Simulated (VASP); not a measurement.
# HgTe in VASP: notebook

The runs below take HgTe through single point, with PBE.

All numbers are computed with VASP 6.6.1; they aren't measurements. Logs are shortened: lines on timing, memory, paths and dates and some standing lists are left out, and cuts for length are marked.

**1. The cell of the first run**

Symmetry: I-4m2, No. 119, tetragonal system. Conventional cell: a = 6.164 Å, b = 6.164 Å, c = 3.029 Å, α = 90.00°, β = 90.00°, γ = 90.00°. Hg (site symmetry -4m2) has 2 Hg at 3.03 Å and 8 Te at 3.17 to 3.83 Å within 4.0 Å. Te (site symmetry -4m2) has 2 Te at 3.03 Å and 8 Hg at 3.17 to 3.83 Å within 4.0 Å.

**2. Single point, PBE, non-collinear spin, zero start, spin-orbit coupling**

INCAR

```
SYSTEM = HgTe
PREC = Accurate
ENCUT = 520
EDIFF = 1E-6
ISMEAR = -1
SIGMA = 0.05
LREAL = .FALSE.
LASPH = .TRUE.
NELM = 150
ALGO = Normal
ISIF = 2
LWAVE = .FALSE.
LCHARG = .FALSE.
MAGMOM = 0 0 0 0 0 0
LORBIT = 11
LSORBIT = .TRUE.
GGA_COMPAT = .FALSE.
LORBMOM = .TRUE.
GGA = PE
NBANDS = 30
```

KPOINTS

```
regular mesh
0
G
  7 7 7
  0 0 0
```

POSCAR

```
HgTe
1.0
   -3.0820285348      3.0820285348      1.5146062658
    3.0820285348     -3.0820285348      1.5146062658
    3.0820285348      3.0820285348     -1.5146062658
Hg Te
1 1
Direct
    0.7500000000      0.2500000000      0.5000000000
    0.0000000000      0.0000000000      0.0000000000
```

Potentials or basis: VASP PAW PBE potentials, release 64 (Hg, Te).

The run is started by

```console
> cat potpaw_PBE.64/Hg/POTCAR potpaw_PBE.64/Te/POTCAR > POTCAR
> mpirun -np 1 vasp_ncl > vasp.out
```

OUTCAR:

```text
SYSTEM = HgTe
   PREC = Accurate
   ENCUT = 520
   EDIFF = 1E-6
   ISMEAR = -1
   LREAL = .FALSE.
   LASPH = .TRUE.
   NELM = 150
   ISIF = 2
   LORBIT = 11
   LSORBIT = .TRUE.
   GGA = PE

 ion  position               nearest neighbor table
   1  0.750  0.250  0.500-   2 3.17   2 3.17   2 3.17   2 3.17
   2  0.000  0.000  0.000-   1 3.17   1 3.17   1 3.17   1 3.17

  LATTYP: Found a body centered tetragonal cell.
 ALAT       =     6.1640570696
 C/A-ratio  =     0.4914316168

  Lattice vectors:

 A1 = (  -3.0820285348,   3.0820285348,   1.5146062658)
 A2 = (   3.0820285348,  -3.0820285348,   1.5146062658)
 A3 = (   3.0820285348,   3.0820285348,  -1.5146062658)

Analysis of symmetry for initial positions (statically):
=====================================================================
 Subroutine PRICEL returns:
 Original cell was already a primitive cell.

 Routine SETGRP: Setting up the symmetry group for a
 body centered tetragonal supercell.

 Subroutine GETGRP returns: Found  8 space group operations
 (whereof  8 operations were pure point group operations)
 out of a pool of 16 trial point group operations.

The static configuration has the point symmetry D_2d.

Analysis of symmetry for dynamics (positions and initial velocities):
=====================================================================
 Subroutine PRICEL returns:
 Original cell was already a primitive cell.

 Routine SETGRP: Setting up the symmetry group for a
 body centered tetragonal supercell.

 Subroutine GETGRP returns: Found  8 space group operations
 (whereof  8 operations were pure point group operations)
 out of a pool of 16 trial point group operations.

The dynamic configuration has the point symmetry D_2d.

Analysis of structural, dynamic, and magnetic symmetry:
=====================================================================
 Subroutine PRICEL returns:
 Original cell was already a primitive cell.

 Routine SETGRP: Setting up the symmetry group for a
 body centered tetragonal supercell.

 Subroutine GETGRP returns: Found  8 space group operations
 (whereof  8 operations were pure point group operations)
 out of a pool of 16 trial point group operations.

The overall configuration has the point symmetry D_2d.

 Subroutine INISYM returns: Found  8 space group operations
 (whereof  8 operations are pure point group operations),
 and found     1 'primitive' translations

----------------------------------------------------------------------------------------

                                     Primitive cell

  volume of cell :      57.5484

  direct lattice vectors                    reciprocal lattice vectors
    -3.082028535  3.082028535  1.514606266     0.000000000  0.162230815  0.330118798
     3.082028535 -3.082028535  1.514606266     0.162230815  0.000000000  0.330118798
     3.082028535  3.082028535 -1.514606266     0.162230815  0.162230815  0.000000000

  length of vectors
     4.614307307  4.614307307  4.614307307     0.367827756  0.367827756  0.229429018

  position of ions in fractional coordinates (direct lattice)
     0.750000000  0.250000000  0.500000000
     0.000000000  0.000000000  0.000000000

  ion indices of the primitive-cell ions
   primitive index   ion index
                 1           1
                 2           2

----------------------------------------------------------------------------------------

 KPOINTS: regular mesh

Automatic generation of k-mesh.
 Grid dimensions read from file:
 generate k-points for:    7    7    7

 Generating k-lattice:

  Cartesian coordinates                     Fractional coordinates (reciprocal lattice)
     0.000000000  0.023175831  0.047159828     0.142857143  0.000000000  0.000000000
     0.023175831  0.000000000  0.047159828     0.000000000  0.142857143  0.000000000
     0.023175831  0.023175831  0.000000000     0.000000000  0.000000000  0.142857143

  Length of vectors
     0.052546822  0.052546822  0.032775574

  Shift w.r.t. Gamma in fractional coordinates (k-lattice)
     0.000000000  0.000000000  0.000000000

 Subroutine IBZKPT returns following result:
 ===========================================

 Found     58 irreducible k-points:

 Following reciprocal coordinates:
            Coordinates               Weight
  0.000000  0.000000  0.000000      1.000000
  0.142857  0.000000 -0.000000      4.000000
 -0.142857 -0.000000  0.000000      4.000000
  0.285714  0.000000 -0.000000      4.000000
 -0.285714 -0.000000  0.000000      4.000000
  0.428571  0.000000 -0.000000      4.000000
[... 16 lines left out ...]
 -0.285714  0.285714  0.000000      4.000000
  0.428571  0.428571 -0.000000      8.000000
 [... further k-points ...]
   k-points           NKPTS =     58   k-points in BZ     NKDIM =     58   number of bands    NBANDS=     30
[... 22 lines left out ...]
   NFREE  =      0    steps in history (QN), initial steepest desc. (CG)
   ISIF   =      2    stress and relaxation
   ISYM   =      2    0-nonsym 1-usesym 2-fastsym
   POTIM  = 0.5000    time-step for ionic-motion
   TEBEG  =    0.0;   TEEND  =   0.0 temperature during run
   PSTRESS=    0.0 pullay stress
   NELECT =      18.0000    total number of electrons
   NUPDOWN=      -1.0000    fix difference up-down
   EMIN   =  10.00;   EMAX   =-10.00  energy-range for DOS
   EFERMI =   0.00;   METHOD = LEGACY
   ISMEAR =    -1;   SIGMA  =   0.05  broadening in eV -4-tet -1-fermi 0-gaus
   EFERMI_NEDOS =   21; number of points for ismear=-14 and -15
   IALGO  =     38    algorithm
   IMIX   =      4    mixing-type and parameters
     AMIX     =   0.40;   BMIX     =  1.00
     AMIX_MAG =   1.60;   BMIX_MAG =  1.00
  volume/ion in A,a.u.               =      28.77       194.18
  Fermi-wavevector in a.u.,A,eV,Ry     =   1.111274  2.100004 16.802254  1.234931
  Thomas-Fermi vector in A             =   2.247836
   LORBIT       =     11    0 simple, 1 ext, 2 COOP (PROOUT), +10 PAW based schemes
   GGA     = PE    functional components
   LHFCALC =     F    Hartree Fock is set to
   AEXX    =    0.0000 exact exchange contribution
   IVDW    =     0    specifies the selected vdW correction
   LEPSILON=     F    determine dielectric tensor
   LRPA    =     F    only Hartree local field effects (RPA)
  energy-cutoff  :      520.00
  volume of cell :       57.55
 maximum number of plane-waves:      3138
   NGX = 17   NGY = 17   NGZ = 17

 number of electron      18.0000000 magnetization       0.0000000      0.0000000      0.0000000

 number of electron      18.0000003 magnetization      -0.0000000     -0.0000000     -0.0000000

 number of electron      18.0000003 magnetization       0.0000000     -0.0000000      0.0000000

 number of electron      18.0000003 magnetization       0.0000000     -0.0000000     -0.0000000

 Free energy of the ion-electron system (eV)
  ---------------------------------------------------
  ext. energy  EPLUGINS =         0.00000000
  ---------------------------------------------------
  free energy    TOTEN  =        -3.69531415 eV

  energy without entropy =       -3.69247285  energy(sigma->0) =       -3.69389350

 E-fermi :   4.4736     XC(G=0):  -9.8437

 val. band max:        4.4272782682   @ k =  -0.2857  -0.2857   0.1429
 cond. band min:       4.5334683340   @ k =  -0.1429  -0.2857   0.1429
 fundamental gap:      0.1061900659
 Fermi energy:         4.4735986480

 k-point     1 :       0.0000    0.0000    0.0000
  band No.  band energies     occupation
      1      -8.1545      1.00000
      2      -8.1545      1.00000
      3      -3.5461      1.00000
      4      -3.5461      1.00000
      5      -3.1474      1.00000
      6      -3.1474      1.00000
[... 781 lines left out ...]
     29      14.9175      0.00000
     30      15.0000      0.00000

 [... further k-points ...]
[... 5 lines left out ...]
  --------------------------------------------------------------------------------------
  -------------------------------------------------------------------------------------
  Total        0.0632249      0.0632249      0.0733532      0.0000000      0.0000000      0.0000000
  in kB        1.7602143      1.7602143      2.0421935      0.0000000      0.0000000      0.0000000
  external PRESSURE =       1.8542074 kB  Pullay stress =       0.0000000 kB

 VOLUME and BASIS-vectors are now :
 -----------------------------------------------------------------------------
  energy-cutoff  :      520.00
  volume of cell :       57.55
      direct lattice vectors                 reciprocal lattice vectors
    -3.082028535  3.082028535  1.514606266     0.000000000  0.162230815  0.330118798
     3.082028535 -3.082028535  1.514606266     0.162230815  0.000000000  0.330118798
     3.082028535  3.082028535 -1.514606266     0.162230815  0.162230815  0.000000000

 POSITION                                       TOTAL-FORCE (eV/Angst)
 -----------------------------------------------------------------------------------
     -0.00000      3.08203      0.75730        -0.000000      0.000000      0.000000
      0.00000      0.00000      0.00000         0.000000     -0.000000     -0.000000
 -----------------------------------------------------------------------------------
    total drift:                               -0.000000      0.000000      0.000000

  FREE ENERGIE OF THE ION-ELECTRON SYSTEM (eV)
  ---------------------------------------------------
  free  energy   TOTEN  =        -3.6953141477 eV

  energy  without entropy=       -3.6924728462  energy(sigma->0) =       -3.69389350

 orbital moment (x)

 # of ion     p       d       tot
 ----------------------------------------
  1         0.000   0.000   0.000
  2         0.000   0.000   0.000
 ----------------------------------------
            0.000   0.000   0.000

 orbital moment (y)

 # of ion     p       d       tot
 ----------------------------------------
  1        -0.000   0.000   0.000
  2         0.000  -0.000  -0.000
 ----------------------------------------
           -0.000   0.000   0.000

 orbital moment (z)

 # of ion     p       d       tot
 ----------------------------------------
  1         0.000  -0.000  -0.000
  2         0.000  -0.000  -0.000
 ----------------------------------------
            0.000  -0.000  -0.000

 Spin-Orbit-Coupling matrix elements

 Ion:    1  E_soc:     -0.5178306
 l=   1
     0.0000000    -0.0190268    -0.0196386
    -0.0190268     0.0000000    -0.0190268
    -0.0196386    -0.0190268     0.0000000
 l=   2
     0.0000000    -0.0132923     0.0000000    -0.0132923    -0.0521173
    -0.0132923     0.0000000    -0.0413997    -0.0130310    -0.0133455
     0.0000000    -0.0413997     0.0000000    -0.0413997     0.0000000
    -0.0132923    -0.0130310    -0.0413997     0.0000000    -0.0133455
    -0.0521173    -0.0133455     0.0000000    -0.0133455     0.0000000
 l=   3
     0.0000000     0.0000000     0.0000000     0.0000000     0.0000000     0.0000000     0.0000000
     0.0000000     0.0000000     0.0000000     0.0000000     0.0000000     0.0000000     0.0000000
     0.0000000     0.0000000     0.0000000     0.0000000     0.0000000     0.0000000     0.0000000
     0.0000000     0.0000000     0.0000000     0.0000000     0.0000000     0.0000000     0.0000000
     0.0000000     0.0000000     0.0000000     0.0000000     0.0000000     0.0000000     0.0000000
     0.0000000     0.0000000     0.0000000     0.0000000     0.0000000     0.0000000     0.0000000
     0.0000000     0.0000000     0.0000000     0.0000000     0.0000000     0.0000000     0.0000000

 Ion:    2  E_soc:     -0.2438532
 l=   1
     0.0000000    -0.0381066    -0.0454020
    -0.0381066     0.0000000    -0.0381066
    -0.0454020    -0.0381066     0.0000000
 l=   2
     0.0000000    -0.0000062     0.0000000    -0.0000062    -0.0000662
    -0.0000062     0.0000000    -0.0000918    -0.0000009    -0.0000241
     0.0000000    -0.0000918     0.0000000    -0.0000918     0.0000000
    -0.0000062    -0.0000009    -0.0000918     0.0000000    -0.0000241
    -0.0000662    -0.0000241     0.0000000    -0.0000241     0.0000000
 l=   3
     0.0000000     0.0000000     0.0000000     0.0000000     0.0000000     0.0000000     0.0000000
     0.0000000     0.0000000     0.0000000     0.0000000     0.0000000     0.0000000     0.0000000
     0.0000000     0.0000000     0.0000000     0.0000000     0.0000000     0.0000000     0.0000000
     0.0000000     0.0000000     0.0000000     0.0000000     0.0000000     0.0000000     0.0000000
     0.0000000     0.0000000     0.0000000     0.0000000     0.0000000     0.0000000     0.0000000
     0.0000000     0.0000000     0.0000000     0.0000000     0.0000000     0.0000000     0.0000000
     0.0000000     0.0000000     0.0000000     0.0000000     0.0000000     0.0000000     0.0000000

 total charge

# of ion       s       p       d       tot
------------------------------------------
    1        0.831   0.246   9.350  10.427
    2        1.418   1.825   0.038   3.281
--------------------------------------------------
tot          2.249   2.071   9.388  13.708

 magnetization (x)

# of ion       s       p       d       tot
------------------------------------------
    1        0.000   0.000   0.000   0.000
    2        0.000   0.000   0.000   0.000
--------------------------------------------------
tot          0.000   0.000   0.000   0.000

 magnetization (y)

# of ion       s       p       d       tot
------------------------------------------
    1        0.000   0.000   0.000   0.000
    2        0.000   0.000  -0.000  -0.000
--------------------------------------------------
tot          0.000   0.000   0.000   0.000

 magnetization (z)

# of ion       s       p       d       tot
------------------------------------------
    1        0.000  -0.000   0.000   0.000
    2        0.000  -0.000   0.000  -0.000
--------------------------------------------------
tot          0.000  -0.000   0.000   0.000
```

Run time: 6.4 min. Hardware: 1 thread of Intel Xeon 6975P-C, shared host; peak memory 0.47 GiB.

What came out:

| Property | Result |
| --- | --- |
| Free energy | -3.6953 eV |
| Pressure | 0.2 GPa |
| Net moment | 0.00 μB per cell |
| Valence electrons inside the program's atomic spheres | Hg 10.43; Te 3.28 |

Moments on the atoms (μB; x, y, z):
```
Hg  0.00 0.00 0.00
Te  0.00 0.00 0.00
```

(Part 1 of 2 ends here.)
